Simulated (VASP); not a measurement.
**SnO: single point with PBE+D3(BJ)**

SnO, a slab with vacuum:

```
Sn O
1.0
     3.82017    0.00000    0.00000
     0.00000    3.82017    0.00000
     0.00000    0.00000   22.22607
Sn O
4 4
Direct
  0.50000 0.00000 0.20246
  0.00000 0.50000 0.30873
  0.00000 0.66667 0.50477
  0.50000 0.16667 0.61103
  0.00000 0.00000 0.25560
  0.50000 0.50000 0.25560
  0.50000 0.66667 0.55790
  0.00000 0.16667 0.55790
```

This cell differs from its parent crystal: layers slid over each other, then relaxed in part.

```json
{
  "Program": "VASP 6.6.1",
  "Task": "single point",
  "Functional": "PBE",
  "Dispersion": "D3(BJ)",
  "Potentials or basis": "VASP PAW PBE potentials, release 64 (Sn_d, O)",
  "Cutoff": "520 eV",
  "k mesh": "7 × 7 × 1",
  "Occupations": "gaussian, width 0.05 eV",
  "Spin": "no spin polarisation"
}
```

| Item | Value |
| --- | --- |
| Largest force | 0.098 eV/Å |
| Band gap on the k mesh | 2.54 eV (least direct gap 2.58 eV) |
| Dispersion energy per atom | -0.153 eV |

Forces on the atoms (eV/Å):
```
Sn   0.000 -0.003 -0.097
Sn   0.000 -0.017  0.097
Sn   0.000  0.017 -0.097
Sn   0.000  0.003  0.097
O    0.000 -0.015  0.001
O    0.000  0.006  0.001
O    0.000 -0.006 -0.001
O    0.000  0.015 -0.001
```

Levels at points of the mesh, in eV from the valence-band top:
| k point | band 36 | band 37 | band 38 | band 39 | band 40 | band 41 | band 42 | band 43 | band 44 | band 45 |
| --- | --- | --- | --- | --- | --- | --- | --- | --- | --- | --- |
| (0.00, 0.00, 0.00) | -1.93 | -1.92 | -1.92 | -0.56 | -0.03 | 2.55 | 2.89 | 2.90 | 3.74 | 4.91 |

It took 8.9 min on 1 thread of Oxide Virtual Turin-like Processor, with other jobs on the host, peak memory 0.42 GiB.

Caveat: the cell differs from its parent crystal (layers slid over each other, then relaxed in part); spin-orbit coupling is left out, which moves the levels of the heavy elements.
